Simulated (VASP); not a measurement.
InGaSe:

```xyz
3
Lattice="4.1097 0.0000 0.0000 0.0000 4.1097 0.0000 0.0000 0.0000 4.6021" Properties=species:S:1:pos:R:3 pbc="T T T"
In    0.0000    0.0000    0.0000
Ga    2.0549    2.0549    0.0000
Se    2.0549    2.0549    2.3011
```

The cell was generated, and may not be a known phase.

```yaml
Program: VASP 6.6.1
Task: relaxation of cell and atoms
Functional: PBE
Potentials_or_basis: VASP PAW PBE potentials, release 64 (In_d, Ga_d, Se)
Cutoff: 500 eV
k_mesh: 4 × 4 × 3
Occupations: gaussian, width 0.15 eV
Spin: no spin polarisation
```

At the start: pressure 5.9 GPa; volume 25.91 Å³/atom.

**Question.** How do energy, volume and symmetry change on relaxing?

**Answer.** Over 3 steps the energy falls by 77.3 meV/atom and the volume is 28.53 Å³/atom (+10.1 %); space group P4/mmm (No. 123, to 0.1 Å) before and after.

Step by step:
| step | energy change (eV) | largest force (eV/Å) | pressure (GPa) | volume (Å³) |
| --- | --- | --- | --- | --- |
| 1 | 0.0000 | 0.0000 | 5.92 | 77.73 |
| 2 | -0.2027 | 0.0000 | -1.51 | 88.81 |
| 3 | -0.2320 | 0.0000 | 0.00 | 85.60 |

Final structure:
```
In Ga Se
1.0
     4.16320    0.00000    0.00000
     0.00000    4.16320    0.00000
     0.00000    0.00000    4.93871
In Ga Se
1 1 1
Direct
  0.00000 0.00000 0.00000
  0.50000 0.50000 0.00000
  0.50000 0.50000 0.50000
```

Caveat: the k points lie up to 0.42 Å⁻¹ apart in the final cell, too coarse for converged energies and pressures of a metal.

Time and hardware: the PBE cell relaxation behind this (3 atoms in its input) took 34 s of wall time on one MPI rank of Intel Xeon 8481C. The command was `mpirun -np 1 vasp_std > vasp.out`. The host was shared with other jobs, which can slow a run.
